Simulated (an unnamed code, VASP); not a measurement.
# One calculation of NiC6, two programs

```xyz
7
Lattice="3.7374 -0.0076 -0.1754 -0.6089 3.7157 -0.0006 -1.5930 -0.5538 4.2625" Properties=species:S:1:pos:R:3 pbc="T T T"
Ni    1.1626   -0.2980    4.0065
C     0.1814    1.3474    3.8189
C     0.5133    2.7067    1.7882
C     1.0888    0.3710    2.0373
C     2.2948    1.0934    1.4682
C    -0.0932    1.3909    2.3384
C     1.6034    2.2901    0.8892
```

Change from the starting cell: the structure that the rattled cell fell into.

Alike in both runs: functional PBE; k mesh 6 × 6 × 4; occupations gaussian, width 0.1 eV; no spin polarisation.

The unnamed code relaxed the structure, and its values are those at the end. VASP's run is a single point on that final structure, the one shown.

```csv
,VASP,unnamed code
version,VASP 6.6.1,unnamed code
potentials or method,"VASP PAW PBE potentials, release 64 (Ni_sv_GW, C)","scalar-relativistic, plane waves, PAW"
plane-wave cutoff (eV),700,420
valence electrons in the cell,42,42
```

|  | VASP | unnamed code | unnamed code less VASP |
| --- | --- | --- | --- |
| gap on the k mesh at the Fermi level (eV) | 0.91 | 0.91 | -0.006 |
| least direct gap on the mesh (eV) | 1.43 | 1.43 | -0.008 |
| pressure (GPa) | -0.3 | -0.1 | +0.23 |
| rms of the force components (eV/Å) | 0.014 | 0.007 | -0.0068 |

How long it took:

- unnamed code: 159 s of wall time on 1 thread of an Intel Xeon Platinum 8259CL (Skylake/Cascade Lake), started by `dft run input.yaml --threads 1 --pin off --max-ram 2048MiB --backend cpu --events-out ev --progress --plain --runs-dir out`.

Each run was timed once on a shared host, so it is rough. The unnamed code's time covers its whole relaxation, of 10 steps. The unnamed code was a development build.
